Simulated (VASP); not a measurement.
# SnSe2 (P-3m1) in VASP: notebook

Runs on SnSe2. Level: PBE. Tasks: single point.

All numbers are computed with VASP 6.6.1; they aren't measurements. Logs are shortened: lines on timing, memory, paths and dates and some standing lists are left out, and cuts for length are marked.

### 1 The cell of the first run

It takes space group P-3m1 (No. 164, trigonal). Conventional cell: a = 3.811 Å, b = 3.811 Å, c = 6.443 Å, α = 90.00°, β = 90.00°, γ = 120.00°. Within 3.6 Å of Sn (site symmetry -3m) lie 6 Se at 2.72 Å. Se (site symmetry 3m) has 3 Sn at 2.72 Å within 3.6 Å.

### 2 Single point, PBE

The input, INCAR:

```
PREC     = Accurate       # precision mode
ENCUT    = 500            # plane-wave cutoff, eV
EDIFF    = 1E-6           # SCF threshold, eV
ISMEAR   = 0              # smearing method
SIGMA    = 0.02           # smearing width, eV
LREAL    = False          # projectors in reciprocal space
LASPH    = True           # aspherical terms in the spheres
NELM     = 120            # most SCF steps
ALGO     = Normal         # electronic algorithm
ISIF     = 2              # what is computed and relaxed
LWAVE    = False          # write WAVECAR
LCHARG   = True           # write CHGCAR
GGA      = PE             # functional
LELF     = True           # ELF
LVHAR    = True         
NBANDS   = 20             # bands
GGA_COMPAT= False
```

The input, KPOINTS:

```
Automatic mesh
0
Gamma
  6 6 4
```

The input, POSCAR:

```
SnSe2
1.0
    3.8110000000      0.0000000000      0.0000000000
   -1.9055000000      3.3004230000      0.0000000000
    0.0000000000      0.0000000000      6.4428000000
Sn Se
1 2
Direct
    0.0000000000      0.0000000000      0.0000000000
    0.3333333333      0.6666666667      0.2490000000
    0.6666666667      0.3333333333      0.7510000000
```

Potentials or basis: VASP PAW PBE potentials, release 64 (Sn_d, Se).

Command:

```
> cat potpaw_PBE.64/Sn_d/POTCAR potpaw_PBE.64/Se/POTCAR > POTCAR
> mpirun -np 1 vasp_std > vasp.out
```

OUTCAR:

```text
PREC = Accurate
   ENCUT = 500
   EDIFF = 1E-6
   ISMEAR = 0
   LREAL = False
   LASPH = True
   NELM = 120
   ISIF = 2
   GGA = PE

 ion  position               nearest neighbor table
   1  0.000  0.000  0.000-   2 2.72   3 2.72   3 2.72   2 2.72   3 2.72   2 2.72
   2  0.333  0.667  0.249-   1 2.72   1 2.72   1 2.72
   3  0.667  0.333  0.751-   1 2.72   1 2.72   1 2.72

  LATTYP: Found a hexagonal cell.
 ALAT       =     3.8110000000
 C/A-ratio  =     1.6905799003

  Lattice vectors:

 A1 = (   3.8110000000,   0.0000000000,   0.0000000000)
 A2 = (  -1.9055000000,   3.3004230000,   0.0000000000)
 A3 = (   0.0000000000,   0.0000000000,   6.4428000000)

Analysis of symmetry for initial positions (statically):
=====================================================================
 Subroutine PRICEL returns:
 Original cell was already a primitive cell.

 Routine SETGRP: Setting up the symmetry group for a
 hexagonal supercell.

 Subroutine GETGRP returns: Found 12 space group operations
 (whereof 12 operations were pure point group operations)
 out of a pool of 24 trial point group operations.

The static configuration has the point symmetry D_3d.

Analysis of symmetry for dynamics (positions and initial velocities):
=====================================================================
 Subroutine PRICEL returns:
 Original cell was already a primitive cell.

 Routine SETGRP: Setting up the symmetry group for a
 hexagonal supercell.

 Subroutine GETGRP returns: Found 12 space group operations
 (whereof 12 operations were pure point group operations)
 out of a pool of 24 trial point group operations.

The dynamic configuration has the point symmetry D_3d.

 Subroutine INISYM returns: Found 12 space group operations
 (whereof 12 operations are pure point group operations),
 and found     1 'primitive' translations

----------------------------------------------------------------------------------------

                                     Primitive cell

  volume of cell :      81.0370

  direct lattice vectors                    reciprocal lattice vectors
     3.811000000  0.000000000  0.000000000     0.262398321  0.151495733  0.000000000
    -1.905500000  3.300423000  0.000000000     0.000000000  0.302991465  0.000000000
     0.000000000  0.000000000  6.442800000     0.000000000  0.000000000  0.155212020

  length of vectors
     3.811000000  3.811000161  6.442800000     0.302991478  0.302991465  0.155212020

  position of ions in fractional coordinates (direct lattice)
     0.000000000  0.000000000  0.000000000
     0.333333333  0.666666667  0.249000000
     0.666666667  0.333333333  0.751000000

  ion indices of the primitive-cell ions
   primitive index   ion index
                 1           1
                 2           2
                 3           3

----------------------------------------------------------------------------------------

 KPOINTS: Automatic mesh

Automatic generation of k-mesh.
 Grid dimensions read from file:
 generate k-points for:    6    6    4

 Generating k-lattice:

  Cartesian coordinates                     Fractional coordinates (reciprocal lattice)
     0.043733053  0.025249289  0.000000000     0.166666667  0.000000000  0.000000000
     0.000000000  0.050498578  0.000000000     0.000000000  0.166666667  0.000000000
     0.000000000  0.000000000  0.038803005     0.000000000  0.000000000  0.250000000

  Length of vectors
     0.050498580  0.050498578  0.038803005

  Shift w.r.t. Gamma in fractional coordinates (k-lattice)
     0.000000000  0.000000000  0.000000000

 Subroutine IBZKPT returns following result:
 ===========================================

 Found     24 irreducible k-points:

 Following reciprocal coordinates:
            Coordinates               Weight
  0.000000  0.000000  0.000000      1.000000
  0.166667  0.000000  0.000000      6.000000
  0.333333  0.000000  0.000000      6.000000
  0.500000  0.000000  0.000000      3.000000
  0.166667  0.166667  0.000000      6.000000
  0.333333  0.166667  0.000000     12.000000
[... 16 lines left out ...]
  0.333333  0.166667  0.500000     12.000000
  0.333333  0.333333  0.500000      2.000000
   k-points           NKPTS =     24   k-points in BZ     NKDIM =     24   number of bands    NBANDS=     20
   number of dos      NEDOS =    301   number of ions     NIONS =      3
   total plane-waves  NPLWV =  37632
   dimension x,y,z NGX =    28 NGY =   28 NGZ =   48
   dimension x,y,z NGXF=    56 NGYF=   56 NGZF=   96
   ions per type =               1   2
   NGX,Y,Z   is equivalent  to a cutoff of  12.21, 12.21, 12.39 a.u.
   NGXF,Y,Z  is equivalent  to a cutoff of  24.43, 24.43, 24.77 a.u.
 SYSTEM =  unknown system
   PREC   = accura    normal or accurate (medium, high low for compatibility)
   ISTART =      0    job   : 0-new  1-cont  2-samecut
   ICHARG =      2    charge: 1-file 2-atom 10-const
   ISPIN  =      1    spin polarized calculation?
   LNONCOLLINEAR =      F non collinear calculations
   LSORBIT =      F    spin-orbit coupling
   LASPH  =      T    aspherical Exc in radial PAW
   ENCUT  =  500.0 eV  36.75 Ry    6.06 a.u.   6.95  6.95 11.75*2*pi/ulx,y,z
   NELM   =    120;   NELMIN=  2; NELMDL= -5     # of ELM steps
   EDIFF  = 0.1E-05   stopping-criterion for ELM
   LREAL  =      F    real-space projection
   EDIFFG = 0.1E-04   stopping-criterion for IOM
   NSW    =      0    number of steps for IOM
   IBRION =     -1    ionic relax: 0-MD 1-quasi-New 2-CG
   NFREE  =      0    steps in history (QN), initial steepest desc. (CG)
   ISIF   =      2    stress and relaxation
   ISYM   =      2    0-nonsym 1-usesym 2-fastsym
   POTIM  = 0.5000    time-step for ionic-motion
   TEBEG  =    0.0;   TEEND  =   0.0 temperature during run
   PSTRESS=    0.0 pullay stress
   NELECT =      26.0000    total number of electrons
   NUPDOWN=      -1.0000    fix difference up-down
   EMIN   =  10.00;   EMAX   =-10.00  energy-range for DOS
   EFERMI =   0.00;   METHOD = LEGACY
   ISMEAR =     0;   SIGMA  =   0.02  broadening in eV -4-tet -1-fermi 0-gaus
   EFERMI_NEDOS =   21; number of points for ismear=-14 and -15
   IALGO  =     38    algorithm
   IMIX   =      4    mixing-type and parameters
     AMIX     =   0.40;   BMIX     =  1.00
     AMIX_MAG =   1.60;   BMIX_MAG =  1.00
  volume/ion in A,a.u.               =      27.01       182.29
  Fermi-wavevector in a.u.,A,eV,Ry     =   1.120740  2.117892 17.089709  1.256058
  Thomas-Fermi vector in A             =   2.257389
   LORBIT       =      0    0 simple, 1 ext, 2 COOP (PROOUT), +10 PAW based schemes
   GGA     = PE    functional components
   LHFCALC =     F    Hartree Fock is set to
   AEXX    =    0.0000 exact exchange contribution
   IVDW    =     0    specifies the selected vdW correction
   LEPSILON=     F    determine dielectric tensor
   LRPA    =     F    only Hartree local field effects (RPA)
 non-spin polarized calculation
 Gauss-broadening in eV      SIGMA  =   0.02
  energy-cutoff  :      500.00
  volume of cell :       81.04
 maximum number of plane-waves:      2070
   NGX = 13   NGY = 13   NGZ = 23

 number of electron      26.0000005 magnetization

 Free energy of the ion-electron system (eV)
  ---------------------------------------------------
  ext. energy  EPLUGINS =         0.00000000
  ---------------------------------------------------
  free energy    TOTEN  =       -11.82974147 eV

  energy without entropy =      -11.82974147  energy(sigma->0) =      -11.82974147

 E-fermi :   3.8465     XC(G=0):  -9.2269

 val. band max:        3.6692826228   @ k =   0.1667   0.0000   0.0000
 cond. band min:       4.3018570721   @ k =   0.5000   0.0000   0.5000
 fundamental gap:      0.6325744493
 Fermi energy:         3.8464952471

 k-point     1 :       0.0000    0.0000    0.0000
  band No.  band energies     occupation
      1     -17.5467      2.00000
      2     -17.5467      2.00000
      3     -17.5078      2.00000
      4     -17.4972      2.00000
      5     -17.4971      2.00000
      6     -10.0126      2.00000
[... 12 lines left out ...]
     19      12.6862      0.00000
     20      12.6863      0.00000

 k-point     2 :       0.1667    0.0000    0.0000
  band No.  band energies     occupation
      1     -17.5570      2.00000
      2     -17.5368      2.00000
      3     -17.5052      2.00000
      4     -17.4993      2.00000
      5     -17.4964      2.00000
      6      -9.7472      2.00000
[... 12 lines left out ...]
     19      11.9688      0.00000
     20      12.9102      0.00000

 k-point     3 :       0.3333    0.0000    0.0000
  band No.  band energies     occupation
      1     -17.5818      2.00000
      2     -17.5242      2.00000
      3     -17.5167      2.00000
      4     -17.4878      2.00000
      5     -17.4826      2.00000
      6      -9.0470      2.00000
[... 12 lines left out ...]
     19      12.6687      0.00000
     20      13.1928      0.00000

 k-point     4 :       0.5000    0.0000    0.0000
  band No.  band energies     occupation
      1     -17.5952      2.00000
      2     -17.5221      2.00000
      3     -17.5217      2.00000
      4     -17.4791      2.00000
      5     -17.4739      2.00000
      6      -8.4564      2.00000
[... 12 lines left out ...]
     19      13.3248      0.00000
     20      13.8711      0.00000

 k-point     5 :       0.1667    0.1667    0.0000
  band No.  band energies     occupation
      1     -17.5690      2.00000
      2     -17.5325      2.00000
      3     -17.5098      2.00000
      4     -17.4984      2.00000
      5     -17.4838      2.00000
      6      -9.2585      2.00000
[... 12 lines left out ...]
     19      10.8496      0.00000
     20      13.4219      0.00000
[... 353 lines left out ...]
      6      -8.3836      2.00000
[... 12 lines left out ...]
     19      13.1696      0.00000
     20      13.9590      0.00000

 k-point    22 :       0.1667    0.1667    0.5000
  band No.  band energies     occupation
      1     -17.5690      2.00000
      2     -17.5325      2.00000
      3     -17.5098      2.00000
      4     -17.4984      2.00000
      5     -17.4838      2.00000
      6      -9.1379      2.00000
[... 12 lines left out ...]
     19      11.7043      0.00000
     20      12.7905      0.00000

 k-point    23 :       0.3333    0.1667    0.5000
  band No.  band energies     occupation
      1     -17.5813      2.00000
      2     -17.5336      2.00000
      3     -17.5138      2.00000
      4     -17.4890      2.00000
      5     -17.4748      2.00000
      6      -8.4431      2.00000
[... 12 lines left out ...]
     19      12.0514      0.00000
     20      13.4511      0.00000

 k-point    24 :       0.3333    0.3333    0.5000
  band No.  band energies     occupation
      1     -17.5590      2.00000
      2     -17.5590      2.00000
      3     -17.4989      2.00000
      4     -17.4989      2.00000
      5     -17.4768      2.00000
      6      -8.0431      2.00000
[... 12 lines left out ...]
     19      12.8408      0.00000
     20      12.8984      0.00000

------------------------ aborting loop because EDIFF is reached ----------------------------------------

  FORCE on cell =-STRESS in cart. coord.  units (eV):
  Direction    XX          YY          ZZ          XY          YZ          ZX
  --------------------------------------------------------------------------------------
  -------------------------------------------------------------------------------------
  Total        1.3166182      1.3166184      0.6005708     -0.0000000      0.0000000      0.0000000
  in kB       26.0307839     26.0307868     11.8738513     -0.0000000      0.0000000      0.0000000
  external PRESSURE =      21.3118073 kB  Pullay stress =       0.0000000 kB

 VOLUME and BASIS-vectors are now :
 -----------------------------------------------------------------------------
  energy-cutoff  :      500.00
  volume of cell :       81.04
      direct lattice vectors                 reciprocal lattice vectors
     3.811000000  0.000000000  0.000000000     0.262398321  0.151495733  0.000000000
    -1.905500000  3.300423000  0.000000000     0.000000000  0.302991465  0.000000000
     0.000000000  0.000000000  6.442800000     0.000000000  0.000000000  0.155212020

 POSITION                                       TOTAL-FORCE (eV/Angst)
 -----------------------------------------------------------------------------------
      0.00000      0.00000      0.00000         0.000000      0.000000      0.000000
     -0.00000      2.20028      1.60426        -0.000000      0.000000      0.059809
      1.90550      1.10014      4.83854         0.000000      0.000000     -0.059809
 -----------------------------------------------------------------------------------
    total drift:                                0.000000      0.000000     -0.000000

  FREE ENERGIE OF THE ION-ELECTRON SYSTEM (eV)
  ---------------------------------------------------
  free  energy   TOTEN  =       -11.8297414742 eV

  energy  without entropy=      -11.8297414742  energy(sigma->0) =      -11.82974147
```

Wall time 29 s (1 thread of Intel Xeon 8481C, shared host); peak memory 0.2 GiB.

What came out:

```
Free energy            : -11.8297 eV
Pressure               : 2.1 GPa
Largest force          : 0.060 eV/Å
Band gap on the k mesh : 0.63 eV (least direct gap 1.14 eV)
```

Forces in eV/Å, atoms in the order of the input:
```
Sn   0.000  0.000  0.000
Se   0.000  0.000  0.060
Se   0.000  0.000 -0.060
```

Stress tensor (GPa, compression positive):
```
2.60 0.00 0.00
0.00 2.60 0.00
0.00 0.00 1.19
```

Caveat: semilocal functionals underestimate gaps, and a narrow one can read as zero; spin-orbit coupling is left out, which moves the levels of the heavy elements; this functional lacks dispersion, which binds layers or chains, so the pressure and a relaxed spacing across them are unreliable.

### 3 Single point, PBE

This run uses another cell than the first one, of 25.30 Å³/atom.

The input, INCAR:

```
  ALGO = Normal
  EDIFF = 1E-6
  ENCUT = 500
  GGA = PE
  GGA_COMPAT = F
  ISIF = 2
  ISMEAR = 0
  LASPH = T
  LCHARG = F
  LREAL = F
  LWAVE = F
  NBANDS = 20
  NELM = 120
  PREC = Accurate
  SIGMA = 0.02
```

The input, KPOINTS:

```
k-points
0
Gamma
  6 6 4
```

Edit POSCAR of step 2 so:

```diff
@@ -4,3 +4,3 @@
    -1.9055000000      3.3004230000      0.0000000000
-    0.0000000000      0.0000000000      6.4428000000
+    0.0000000000      0.0000000000      6.0337333333
 Sn Se
```

Potentials or basis: VASP PAW PBE potentials, release 64 (Sn_d, Se).

Command:

```
> cat potpaw_PBE.64/Sn_d/POTCAR potpaw_PBE.64/Se/POTCAR > POTCAR
> mpirun -np 1 vasp_std > vasp.out
```

It took 30 s on 1 thread of Intel Xeon 8481C, shared host; peak memory 0.2 GiB.

Results (log left out):

- Free energy: -11.6766 eV
- Pressure: 7.0 GPa
- Largest force: 1.052 eV/Å
- Band gap on the k mesh: 0.72 eV (least direct gap 0.97 eV)

Forces in eV/Å, atoms in the order of the input:
```
Sn   0.000  0.000  0.000
Se   0.000  0.000  1.052
Se   0.000  0.000 -1.052
```

Stress tensor (GPa, compression positive):
```
6.31 0.00 0.00
0.00 6.31 0.00
0.00 0.00 8.50
```

Levels at points of the mesh, in eV from the valence-band top:
| k point | band 9 | band 10 | band 11 | band 12 | band 13 | band 14 | band 15 | band 16 | band 17 | band 18 |
| --- | --- | --- | --- | --- | --- | --- | --- | --- | --- | --- |
| (0.00, 0.00, 0.00) | -0.90 | -0.90 | -0.59 | -0.59 | 0.00 | 0.97 | 2.74 | 4.50 | 4.50 | 8.14 |
| (0.50, 0.00, 0.00) | -4.65 | -3.05 | -2.93 | -1.32 | -0.43 | 1.05 | 3.68 | 5.35 | 5.41 | 7.43 |
| (0.00, 0.00, 0.50) | -2.16 | -1.00 | -1.00 | -0.42 | -0.42 | 2.32 | 2.74 | 4.20 | 4.20 | 8.11 |
| (0.50, 0.00, 0.50) | -5.13 | -2.75 | -2.07 | -0.98 | -0.86 | 0.84 | 4.17 | 4.81 | 5.78 | 6.36 |

Caveat: the cell stands under pressure; semilocal functionals underestimate gaps, and a narrow one can read as zero; spin-orbit coupling is left out, which moves the levels of the heavy elements; this functional lacks dispersion, which binds layers or chains, so the pressure and a relaxed spacing across them are unreliable; forces of over 1 eV/Å act on the atoms, so gaps and moduli don't describe the material at rest. A k mesh can miss the band edges.

### 4 Single point, PBE

This run uses another cell than the first one, of 24.87 Å³/atom.

The input, INCAR:

```
SYSTEM = SnSe2
PREC = Accurate
ENCUT = 500
EDIFF = 1E-6
ISMEAR = 0
SIGMA = 0.02
LREAL = .FALSE.
LASPH = .TRUE.
NELM = 120
ALGO = Normal
ISIF = 2
LWAVE = .FALSE.
LCHARG = .FALSE.
GGA = PE
NBANDS = 20
GGA_COMPAT = .FALSE.
```

The input, KPOINTS:

```
Automatic mesh
0
G
  6 6 4
  0 0 0
```

Edit POSCAR of step 3 so:

```diff
@@ -4,3 +4,3 @@
    -1.9055000000      3.3004230000      0.0000000000
-    0.0000000000      0.0000000000      6.0337333333
+    0.0000000000      0.0000000000      5.9314666667
 Sn Se
```

Command:

```
> cat potpaw_PBE.64/Sn_d/POTCAR potpaw_PBE.64/Se/POTCAR > POTCAR
> mpirun -np 1 vasp_std > vasp.out
```

It took 44 s on 1 thread of Intel Xeon 8481C, shared host; peak memory 0.19 GiB.

Results (log left out):

* Free energy: -11.6002 eV
* Pressure: 8.5 GPa
* Largest force: 1.312 eV/Å
* Band gap on the k mesh: 0.62 eV (least direct gap 0.84 eV)

Forces in eV/Å, atoms in the order of the input:
```
Sn   0.000  0.000  0.000
Se   0.000  0.000  1.312
Se   0.000  0.000 -1.312
```

Stress tensor (GPa, compression positive):
```
 7.57  0.00  0.00
 0.00  7.57  0.00
 0.00  0.00 10.51
```

Levels at points of the mesh, in eV from the valence-band top:
```
           k point  band 10  band 11  band 12  band 13  band 14  band 15  band 16  band 17
(0.00, 0.00, 0.00)    -1.11    -0.80    -0.80     0.00     0.84     2.53     4.37     4.37
(0.50, 0.00, 0.00)    -3.21    -3.19    -1.45    -0.56     0.93     3.57     5.25     5.33
(0.00, 0.00, 0.50)    -1.21    -1.21    -0.61    -0.61     2.20     2.56     4.03     4.03
(0.50, 0.00, 0.50)    -2.99    -2.16    -1.13    -1.03     0.82     4.07     4.78     5.74
```

Caveat: the cell stands under pressure; semilocal functionals underestimate gaps, and a narrow one can read as zero; spin-orbit coupling is left out, which moves the levels of the heavy elements; this functional lacks dispersion, which binds layers or chains, so the pressure and a relaxed spacing across them are unreliable; forces of over 1 eV/Å act on the atoms, so gaps and moduli don't describe the material at rest.

### 5 The runs side by side

| cell | gap on the mesh (eV) | pressure (GPa) | largest force (eV/Å) |
| --- | --- | --- | --- |
| a = 3.811, b = 3.811, c = 6.443 Å, angles 90.0, 90.0, 120.0°, 3 atoms | 0.63 | 2.1 | 0.06 |
| a = 3.811, b = 3.811, c = 6.034 Å, angles 90.0, 90.0, 120.0°, 3 atoms | 0.72 | 7.0 | 1.05 |
| a = 3.811, b = 3.811, c = 5.931 Å, angles 90.0, 90.0, 120.0°, 3 atoms | 0.62 | 8.5 | 1.31 |

Alike in all rows: task single point; level PBE; potentials or basis VASP PAW PBE potentials, release 64 (Sn_d, Se); no spin polarisation; k mesh 6 × 6 × 4; cutoff (eV) 500; smearing gaussian 0.02 eV.

Caveats: semilocal functionals underestimate gaps, and a narrow one can read as zero; spin-orbit coupling is left out, which moves the levels of the heavy elements; this functional lacks dispersion, which binds layers or chains, so the pressure and a relaxed spacing across them are unreliable; the cell stands under pressure (at least some runs); forces of over 1 eV/Å act on the atoms, so gaps and moduli don't describe the material at rest (at least some runs).

Absolute energies hang on the potentials; compare differences alone.
